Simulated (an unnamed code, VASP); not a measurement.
**YAl7N8: VASP beside the unnamed code**

```
Y Al N
1.0
     3.16763   -0.02149    5.04408
     3.16763    0.02149   -5.04408
    -3.16763    5.52042   -0.02341
Y Al N
1 7 8
Direct
  0.17059 0.17275 0.34335
  0.17166 0.17462 0.83591
  0.66127 0.66580 0.32707
  0.66129 0.66425 0.83591
  0.08416 0.58009 0.15938
  0.57929 0.07523 0.15938
  0.07870 0.59451 0.67321
  0.59181 0.07708 0.66889
  0.38177 0.95389 0.33565
  0.85980 0.47117 0.33097
  0.35805 0.98251 0.83076
  0.84826 0.47271 0.83076
  0.28125 0.40788 0.14840
  0.27842 0.42557 0.70398
  0.74051 0.86715 0.14840
  0.78117 0.88680 0.66797
```

Alike in both runs: functional LDA; k mesh 4 × 4 × 4; occupations gaussian, width 0.1 eV; no spin polarisation.

The unnamed code relaxed the structure, and its values are those at the end. VASP's run is a single point on that final structure, the one shown.

```csv
,VASP,unnamed code
version,VASP 6.6.1,unnamed code
potentials or method,"VASP PAW LDA potentials, release 64 (Y_sv, Al, N)","scalar-relativistic, plane waves, PAW"
plane-wave cutoff (eV),600,420
valence electrons in the cell,72,72
```

|  | VASP | unnamed code | unnamed code less VASP |
| --- | --- | --- | --- |
| gap on the k mesh at the Fermi level (eV) | 3.36 | 3.35 | -0.003 |
| least direct gap on the mesh (eV) | 3.54 | 3.53 | -0.005 |
| pressure (GPa) | 0.3 | -0.1 | -0.40 |
| rms of the force components (eV/Å) | 0.014 | 0.006 | -0.0074 |

The unnamed code warns that its potentials were made for another functional, while VASP's fit it. LDA's correlation is that of Perdew and Zunger in VASP and of Perdew and Wang (1992) in the unnamed code.

Time and hardware:

- unnamed code: 11 s of wall time on 8 threads of an Intel Xeon 6975P-C (Granite Rapids), started by `dft run input.yaml --threads 8 --pin off --max-ram 24576MiB --backend cpu --events-out ev --progress --plain --runs-dir out`.

Each run was timed once on a shared host, so it is rough. The unnamed code's time covers its whole relaxation, of 6 steps. The unnamed code was a development build. These times show the scale of the cost.
